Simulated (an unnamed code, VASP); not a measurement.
## Al16Cu in VASP and in the unnamed code

File INCAR:

```
  ALGO = Normal
  DIPOL = 0.5 0.5 0.303
  EDIFF = 1E-7
  ENCUT = 520
  GGA = PE
  IDIPOL = 3
  ISIF = 2
  ISMEAR = 0
  IVDW = 12
  LASPH = T
  LCHARG = F
  LDIPOL = T
  LREAL = Auto
  LWAVE = F
  NBANDS = 44
  NELM = 100
  PREC = Accurate
  SIGMA = 0.1
```

KPOINTS

```
k-points
0
Gamma
  5 4 1
```

Contents of POSCAR:

```
Al16Cu
1.0
    5.6324246412      0.0000000000      0.0000000000
    0.0000000000      7.9654513166      0.0000000000
    0.0000000000      0.0000000000     21.2293510975
Al Cu
16 1
Direct
    0.2500000000      0.2500000000      0.1884183827
    0.2500000000      0.7500000000      0.1884183827
    0.7500000000      0.2500000000      0.1884183827
    0.7500000000      0.7500000000      0.1884183827
    0.0000000000      0.0000000000      0.2547466541
    0.0000000000      0.5000000000      0.2547466541
    0.5000000000      0.0000000000      0.2547466541
    0.5000000000      0.5000000000      0.2547466541
    0.2500000000      0.2500000000      0.3240951258
    0.2500000000      0.7500000000      0.3240951258
    0.7500000000      0.2500000000      0.3240951258
    0.7500000000      0.7500000000      0.3240951258
    0.0000000000      0.0000000000      0.3876402562
    0.0000000000      0.5000000000      0.3876402562
    0.5000000000      0.0000000000      0.3876402562
    0.5000000000      0.5000000000      0.3876402562
    0.0000000000      0.0000000000      0.5289540432
```

Input for the unnamed code:

```yaml
crystal:
  lattice:
    - [5.6324246412, 0.0, 0.0]
    - [0.0, 7.9654513166, 0.0]
    - [0.0, 0.0, 21.2293510975]
  atoms:
    - { symbol: Al, position: [0.25, 0.25, 0.1884183827] }
    - { symbol: Al, position: [0.25, 0.75, 0.1884183827] }
    - { symbol: Al, position: [0.75, 0.25, 0.1884183827] }
    - { symbol: Al, position: [0.75, 0.75, 0.1884183827] }
    - { symbol: Al, position: [0.0, 0.0, 0.2547466541] }
    - { symbol: Al, position: [0.0, 0.5, 0.2547466541] }
    - { symbol: Al, position: [0.5, 0.0, 0.2547466541] }
    - { symbol: Al, position: [0.5, 0.5, 0.2547466541] }
    - { symbol: Al, position: [0.25, 0.25, 0.3240951258] }
    - { symbol: Al, position: [0.25, 0.75, 0.3240951258] }
    - { symbol: Al, position: [0.75, 0.25, 0.3240951258] }
    - { symbol: Al, position: [0.75, 0.75, 0.3240951258] }
    - { symbol: Al, position: [0.0, 0.0, 0.3876402562] }
    - { symbol: Al, position: [0.0, 0.5, 0.3876402562] }
    - { symbol: Al, position: [0.5, 0.0, 0.3876402562] }
    - { symbol: Al, position: [0.5, 0.5, 0.3876402562] }
    - { symbol: Cu, position: [0.0, 0.0, 0.5289540432] }
basis:
  ecutwfc: 420
kpoints:
  mp_grid: { grid: [5, 4, 1] }
hamiltonian:
  xc: pbe
  dispersion: d3bj
scf:
  occupations: { method: gaussian, width: 0.1 }
output:
  forces: true
  eigenvalues: true
efield:
  axis: 3
  dipole_correction: true
  ramp_width: 0.04
```

Alike in both runs: task single point; functional PBE; dispersion D3(BJ); k mesh 5 × 4 × 1; occupations gaussian, width 0.1 eV; no spin polarisation.

|  | VASP | unnamed code |
| --- | --- | --- |
| version | VASP 6.6.1 | unnamed code |
| potentials or method | VASP PAW PBE potentials, release 64 (Al, Cu) | scalar-relativistic, plane waves, PAW |
| plane-wave cutoff (eV) | 520 | 420 |
| valence electrons in the cell | 59 | 67 |

```csv
,VASP,unnamed code,unnamed code less VASP
gap on the k mesh at the Fermi level (eV),none,none,-
rms of the force components (eV/Å),0.241,0.242,+0.0008
```

Atom by atom the forces differ by 0.002 eV/Å (rms over components). A gap of «none» marks a metal or a gap that the smearing closes. VASP's potentials hold 59 valence electrons a cell and the unnamed code's 67, so a difference there can come from the potentials and not from the codes.

How long it took:

|  | VASP | unnamed code |
| --- | --- | --- |
| wall time | not given | 32 s |
| run on | 1 core | 1 thread |
| processor | Intel Xeon 6975P-C (Granite Rapids) | Intel Xeon Platinum 8488C (Sapphire Rapids) |
| launch command | `mpirun -np 1 vasp_std > vasp.out` | `dft run input.yaml --threads 1 --pin off --max-ram 3072MiB --backend cpu --events-out ev --progress --plain --runs-dir out` |

Each time is that of a single run on a host shared with other jobs, which can slow it. A time includes anything else that the run computed. The unnamed code was a development build.
